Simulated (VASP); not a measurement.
Set up this calculation in VASP 6.6.1, as the native input.

```yaml
Task: single point
Functional: PBE
Potentials_or_basis: VASP PAW PBE potentials, release 64 (S, Hf_pv, Pt)
Cutoff: 400 eV
k_mesh: 12 × 12 × 1
Occupations: gaussian, width 0.04 eV
Spin: no spin polarisation
Dipole_correction: yes
Further_INCAR_settings: ALGO = Normal; EDIFF = 1e-06; NBANDS = 31; NELMDL = -8
```

The structure of HfPtS4 (an interface model) lies in POSCAR:

```
HfPtS4
1.0
    3.5821244920      0.0000000000      0.0000000000
   -1.7910622460      3.1022108095      0.0000000000
    0.0000000000      0.0000000000     23.5400000000
S Hf Pt
4 1 1
Direct
    0.3333333333      0.6666666667      0.3217246270
    0.6666666667      0.3333333333      0.4465801820
    0.0000000000      0.0000000000      0.5731656820
    0.3333333333      0.6666666667      0.6764250931
    0.0000000000      0.0000000000      0.3841879438
    0.6666666667      0.3333333333      0.6246794288
```

The input as run:

INCAR

```
SYSTEM = HfPtS4
ALGO     = Normal         ! electronic algorithm
DIPOL    = 0.5 0.5 0.504
EDIFF    = 1E-6           ! SCF threshold, eV
ENCUT    = 400            ! plane-wave cutoff, eV
GGA      = PE             ! functional
GGA_COMPAT= .False.      
IDIPOL   = 3            
ISIF     = 2              ! what is computed and relaxed
ISMEAR   = 0              ! smearing method
LASPH    = .True.         ! aspherical terms in the spheres
LCHARG   = .True.         ! write CHGCAR
LDIPOL   = .True.       
LELF     = .True.         ! ELF
LREAL    = .False.        ! projectors in reciprocal space
LVACPOTAV= .True.       
LVHAR    = .True.       
LWAVE    = .False.        ! write WAVECAR
NBANDS   = 31             ! bands
NELM     = 120            ! most SCF steps
NELMDL   = -8           
PREC     = Accurate       ! precision mode
SIGMA    = 0.04           ! smearing width, eV
```

KPOINTS

```
k-points
0
Gamma
  12 12 1
  0 0 0
```

Potentials or basis: VASP PAW PBE potentials, release 64 (S, Hf_pv, Pt).

Launch:

```console
$ cat potpaw_PBE.64/S/POTCAR potpaw_PBE.64/Hf_pv/POTCAR potpaw_PBE.64/Pt/POTCAR > POTCAR
$ mpirun -np 1 vasp_std > vasp.out
```

Results of the run:

```yaml
Largest_force: 0.094 eV/Å
Band_gap_on_the_k_mesh: 0.99 eV (least direct gap 1.65 eV)
```

Caveat: spin-orbit coupling is left out, which moves the levels of the heavy elements.

Wall time 2.8 min on 1 thread of Intel(R) Xeon(R) Processor (Emerald Rapids), with other jobs on the host, peak memory 0.34 GiB.
